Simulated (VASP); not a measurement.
# MoSeS in VASP: single point with PBEsol+D4

Aim: the single point of MoSeS with PBEsol+D4.

All numbers are computed with VASP 6.6.1; they aren't measurements. Logs are shortened: lines on timing, memory, paths and dates and some standing lists are left out, and cuts for length are marked.

## 1. The cell of the first run

The cell holds a slab with vacuum, 3 atoms: a = 3.236 Å, b = 3.236 Å, c = 24.520 Å, α = 90.00°, β = 90.00°, γ = 120.00°.

## 2. Single point, PBEsol+D4

INCAR reads:

```
SYSTEM = MoSeS
ALGO = Normal
DIPOL = 0.5 0.5 0.621
EDIFF = 1E-6
ENCUT = 400
GGA = PS
GGA_COMPAT = .FALSE.
IDIPOL = 3
ISIF = 2
ISMEAR = 0
IVDW = 13
LASPH = .TRUE.
LCHARG = .TRUE.
LDIPOL = .TRUE.
LELF = .TRUE.
LREAL = .FALSE.
LVACPOTAV = .TRUE.
LVHAR = .TRUE.
LWAVE = .FALSE.
NBANDS = 20
NELM = 120
NELMDL = -8
PREC = Accurate
SIGMA = 0.04
```

KPOINTS reads:

```
k-points
0
G
  12 12 1
  0 0 0
```

POSCAR reads:

```
MoSeS
1.0
    3.2356025453      0.0000000000      0.0000000000
   -1.6178012726      2.8021140008      0.0000000000
    0.0000000000      0.0000000000     24.5200000000
S Mo Se
1 1 1
Direct
    0.3333333333      0.6666666667      0.5571017010
    0.6666666667      0.3333333333      0.6186349685
    0.3333333333      0.6666666667      0.6872521763
```

Potentials or basis: VASP PAW PBE potentials, release 64 (S, Mo_sv, Se).

Command:

```bash
$ cat potpaw_PBE.64/S/POTCAR potpaw_PBE.64/Mo_sv/POTCAR potpaw_PBE.64/Se/POTCAR > POTCAR
$ mpirun -np 1 vasp_std > vasp.out
```

OUTCAR:

```text
SYSTEM = MoSeS
   EDIFF = 1E-6
   ENCUT = 400
   GGA = PS
   ISIF = 2
   ISMEAR = 0
   IVDW = 13
   LASPH = .TRUE.
   LREAL = .FALSE.
   NELM = 120
   NELMDL = -8
   PREC = Accurate

 ion  position               nearest neighbor table
   1  0.333  0.667  0.557-   2 2.40   2 2.40   2 2.40
   2  0.667  0.333  0.619-   1 2.40   1 2.40   1 2.40   3 2.51   3 2.51   3 2.51
   3  0.333  0.667  0.687-   2 2.51   2 2.51   2 2.51

  LATTYP: Found a hexagonal cell.
 ALAT       =     3.2356025453
 C/A-ratio  =     7.5781866458

  Lattice vectors:

 A1 = (   3.2356025453,   0.0000000000,   0.0000000000)
 A2 = (  -1.6178012726,   2.8021140008,   0.0000000000)
 A3 = (   0.0000000000,   0.0000000000,  24.5200000000)

Analysis of symmetry for initial positions (statically):
=====================================================================
 Subroutine PRICEL returns:
 Original cell was already a primitive cell.

 Routine SETGRP: Setting up the symmetry group for a
 hexagonal supercell.

 Subroutine GETGRP returns: Found  6 space group operations
 (whereof  6 operations were pure point group operations)
 out of a pool of 24 trial point group operations.

The static configuration has the point symmetry C_3v.

Analysis of symmetry for dynamics (positions and initial velocities):
=====================================================================
 Subroutine PRICEL returns:
 Original cell was already a primitive cell.

 Routine SETGRP: Setting up the symmetry group for a
 hexagonal supercell.

 Subroutine GETGRP returns: Found  6 space group operations
 (whereof  6 operations were pure point group operations)
 out of a pool of 24 trial point group operations.

The dynamic configuration has the point symmetry C_3v.

 Subroutine INISYM returns: Found  6 space group operations
 (whereof  6 operations are pure point group operations),
 and found     1 'primitive' translations

----------------------------------------------------------------------------------------

                                     Primitive cell

  volume of cell :     222.3112

  direct lattice vectors                    reciprocal lattice vectors
     3.235602545  0.000000000  0.000000000     0.309061446  0.178436709  0.000000000
    -1.617801273  2.802114001  0.000000000     0.000000000  0.356873418  0.000000000
     0.000000000  0.000000000 24.520000000     0.000000000  0.000000000  0.040783034

  length of vectors
     3.235602545  3.235602545 24.520000000     0.356873418  0.356873418  0.040783034
[... 81 lines left out ...]
   IBRION =     -1    ionic relax: 0-MD 1-quasi-New 2-CG
   NFREE  =      0    steps in history (QN), initial steepest desc. (CG)
   ISIF   =      2    stress and relaxation
   ISYM   =      2    0-nonsym 1-usesym 2-fastsym
   POTIM  = 0.5000    time-step for ionic-motion
   TEBEG  =    0.0;   TEEND  =   0.0 temperature during run
   PSTRESS=    0.0 pullay stress
   NELECT =      26.0000    total number of electrons
   NUPDOWN=      -1.0000    fix difference up-down
   EMIN   =  10.00;   EMAX   =-10.00  energy-range for DOS
   EFERMI =   0.00;   METHOD = LEGACY
   ISMEAR =     0;   SIGMA  =   0.04  broadening in eV -4-tet -1-fermi 0-gaus
   EFERMI_NEDOS =   21; number of points for ismear=-14 and -15
   IALGO  =     38    algorithm
   IMIX   =      4    mixing-type and parameters
     AMIX     =   0.40;   BMIX     =  1.00
     AMIX_MAG =   1.60;   BMIX_MAG =  1.00
  volume/ion in A,a.u.               =      74.10       500.08
  Fermi-wavevector in a.u.,A,eV,Ry     =   0.800594  1.512903  8.720657  0.640950
  Thomas-Fermi vector in A             =   1.907919
   LORBIT       =      0    0 simple, 1 ext, 2 COOP (PROOUT), +10 PAW based schemes
   GGA     = PS    functional components
   LHFCALC =     F    Hartree Fock is set to
   AEXX    =    0.0000 exact exchange contribution
   IVDW    =    13    specifies the selected vdW correction
   LEPSILON=     F    determine dielectric tensor
   LRPA    =     F    only Hartree local field effects (RPA)
 non-spin polarized calculation
 Gauss-broadening in eV      SIGMA  =   0.04
  energy-cutoff  :      400.00
  volume of cell :      222.31
 maximum number of plane-waves:      4065
 NGX is ok and might be reduce to    24
   NGX = 11   NGY = 11   NGZ = 79

 dipolmoment           0.000000      0.000000      0.000017 electrons x Angstroem

 number of electron      26.0000003 magnetization

 dipolmoment           0.000000      0.000000     -0.034906 electrons x Angstroem

 Free energy of the ion-electron system (eV)
  ---------------------------------------------------
  ext. energy  EPLUGINS =         0.00000000
  ---------------------------------------------------
  free energy    TOTEN  =       -22.47171763 eV

  energy without entropy =      -22.47171763  energy(sigma->0) =      -22.47171763

 E-fermi :  -2.2457     XC(G=0):  -3.2064

 val. band max:       -2.5833828346   @ k =   0.0000   0.0000   0.0000
 cond. band min:      -1.0650511358   @ k =   0.3333   0.3333   0.0000
 fundamental gap:      1.5183316988
 Fermi energy:        -2.2456619424

 k-point     1 :       0.0000    0.0000    0.0000
  band No.  band energies     occupation
      1     -63.3166      2.00000
      2     -37.5146      2.00000
      3     -37.3114      2.00000
      4     -37.3114      2.00000
      5     -16.9151      2.00000
      6     -15.5302      2.00000
[... 426 lines left out ...]
     19       4.5850      0.00000
     20       6.8161      0.00000

------------------------ aborting loop because EDIFF is reached ----------------------------------------

  DFT-D4 for vdW energy calculation

  Edisp (eV):   -0.52627

  FORCE on cell =-STRESS in cart. coord.  units (eV):
  Direction    XX          YY          ZZ          XY          YZ          ZX
  --------------------------------------------------------------------------------------
  -------------------------------------------------------------------------------------
  Total      -1.37048    -1.37048     0.04480    -0.00000     0.00000     0.00000
  in kB      -9.87692    -9.87692     0.32286    -0.00000     0.00000     0.00000
  external pressure =       -6.48 kB  Pullay stress =        0.00 kB

 VOLUME and BASIS-vectors are now :
 -----------------------------------------------------------------------------
  energy-cutoff  :      400.00
  volume of cell :      222.31
      direct lattice vectors                 reciprocal lattice vectors
     3.235602545  0.000000000  0.000000000     0.309061446  0.178436709  0.000000000
    -1.617801273  2.802114001  0.000000000     0.000000000  0.356873418  0.000000000
     0.000000000  0.000000000 24.520000000     0.000000000  0.000000000  0.040783034

 POSITION                                       TOTAL-FORCE (eV/Angst)
 -----------------------------------------------------------------------------------
     -0.00000      1.86808     13.66013         0.000000      0.000000     -0.039577
      1.61780      0.93404     15.16893         0.000000     -0.000000     -0.015493
     -0.00000      1.86808     16.85142        -0.000000     -0.000000      0.055071
 -----------------------------------------------------------------------------------
    total drift:                               -0.000000      0.000000     -0.000252

  FREE ENERGIE OF THE ION-ELECTRON SYSTEM (eV)
  ---------------------------------------------------
  free  energy   TOTEN  =       -22.9979863581 eV

  energy  without entropy=      -22.9979863581  energy(sigma->0) =      -22.99798636

 vacuum level on the upper side and lower side of the slab         2.728         3.425
```

OSZICAR:

```text
N       E                     dE             d eps       ncg     rms          rms(c)
DAV:   1     0.125847518202E+03    0.12585E+03   -0.11933E+04  1048   0.813E+02
DAV:   2    -0.137664247279E+02   -0.13961E+03   -0.13672E+03  1044   0.196E+02
DAV:   3    -0.236510730732E+02   -0.98846E+01   -0.98121E+01  1012   0.474E+01
[... 17 lines left out ...]
DAV:  21    -0.224716564210E+02   -0.16162E-04   -0.38729E-07   740   0.326E-03    0.245E-03
DAV:  22    -0.224716996224E+02   -0.43201E-04   -0.23087E-06   784   0.527E-03    0.256E-03
DAV:  23    -0.224717057306E+02   -0.61082E-05   -0.83974E-08   700   0.136E-03    0.184E-03
DAV:  24    -0.224717166590E+02   -0.10928E-04   -0.37969E-07   672   0.173E-03    0.473E-04
DAV:  25    -0.224717176265E+02   -0.96747E-06   -0.20239E-08   588   0.647E-04
   1 F= -.22997986E+02 E0= -.22997986E+02  d E =-.172426E-34
```

stdout:

```text
POSCAR found type information on POSCAR S MoSe
 POSCAR found :  3 types and       3 ions
 scaLAPACK will be used
 -----------------------------------------------------------------------------
|                                                                             |
[... 23 lines left out ...]
|     field-free region was found. Please increase the size of  your cell     |
|     in the dimension of the dipole correction to obtain accurate            |
|     workfunction values.                                                    |
|                                                                             |
 -----------------------------------------------------------------------------
```

It took 2.9 min on 1 thread of Intel Xeon 8259CL, shared host; peak memory 0.3 GiB.

What came out:

| Property | Result |
| --- | --- |
| Free energy | -22.9980 eV |
| Largest force | 0.055 eV/Å |
| Band gap on the k mesh | 1.52 eV (least direct gap 1.58 eV) |
| Dispersion energy per atom | -0.175 eV |

Forces in eV/Å, atoms in the order of the input:
```
S    0.000  0.000 -0.040
Mo   0.000  0.000 -0.015
Se   0.000  0.000  0.055
```

Caveat: the PAW data sets were made with another functional, which shifts forces and pressure a little.
